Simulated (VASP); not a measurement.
Here is a VASP 6.6.1 calculation.

INCAR

```
SYSTEM = Sc12H4C
PREC = Accurate ; ENCUT = 520
EDIFF = 1E-6 ; ISMEAR = 0
SIGMA = 0.1 ; LREAL = .False.
LASPH = .True. ; NELM = 120
ALGO = Normal ; ISIF = 2
LWAVE = .False. ; LCHARG = .True.
GGA = PE ; IVDW = 12
LELF = .True. ; LVHAR = .True.
NBANDS = 84 ; GGA_COMPAT = .False.
NELMDL = -8
```

KPOINTS

```
Automatic mesh
0
Gamma
  4 4 1
  0 0 0
```

The input POSCAR:

```
Sc12H4C
1.0
    6.6200000000      0.0000000000      0.0000000000
    3.3100000000      5.7330880000      0.0000000000
    0.0000000000      0.0000000000     17.2761400000
Sc C H
12 1 4
Direct
    0.0000000000      0.0000000000      0.0578833000
    0.5000000000      0.0000000000      0.0578833000
   -0.0000000100      0.5000000200      0.0578833000
    0.4999999900      0.5000000200      0.0578833000
   -0.1679156741      0.3358152606      0.1997210631
    0.3333353140      0.3333257753      0.2028734412
   -0.1679039227      0.8320865437      0.1997183479
    0.3358157839      0.8320986645      0.1997194993
   -0.0000056844      0.0000128172      0.3390353749
    0.5027963396     -0.0054921432      0.3438323099
   -0.0054880257      0.5026799617      0.3438398663
    0.5026936901      0.5027859935      0.3438453466
    0.3331579016      0.3339078009      0.5384895010
    0.5140409823      0.2387891668      0.5174642828
    0.2472973219      0.5147019668      0.5173734928
    0.2381371079      0.2479572604      0.5175445489
    0.3331562100      0.3341920399      0.6019478802
```

Potentials or basis: VASP PAW PBE potentials, release 64 (Sc_sv, C, H).

The run is started by

```console
$ cat potpaw_PBE.64/Sc_sv/POTCAR potpaw_PBE.64/C/POTCAR potpaw_PBE.64/H/POTCAR > POTCAR
$ mpirun -np 1 vasp_std > vasp.out
```

**Question.** Estimate the dispersion energy per atom.

**Answer.** -0.207 eV.

**Question.** What does it give for the band gap on the k mesh?

**Answer.** Zero (bands 70 and 71 overlap by 0.02 eV).

**Question.** Estimate the largest force.

**Answer.** 0.029 eV/Å.

Forces in eV/Å, atoms in the order of the input:
```
Sc   0.000  0.000 -0.003
Sc   0.000 -0.011 -0.008
Sc  -0.010  0.005 -0.008
Sc   0.010  0.005 -0.009
Sc   0.000  0.001 -0.002
Sc   0.000  0.000  0.001
Sc  -0.001 -0.001 -0.002
Sc   0.001  0.000 -0.002
Sc   0.000  0.000  0.009
Sc  -0.002 -0.003  0.009
Sc  -0.002  0.003  0.009
Sc   0.004  0.000  0.009
C    0.000  0.000 -0.029
H   -0.002  0.003  0.002
H   -0.001 -0.003  0.002
H    0.004  0.001  0.002
H    0.000  0.000  0.020
```

Caveat: there is no dipole correction, which matters where the two faces differ.

Cost: a run of the PBE+D3(BJ) single point behind this (17 atoms in its input) took 19 min on one MPI rank of Intel Xeon 6975P-C (Granite Rapids). The host was shared with other jobs.
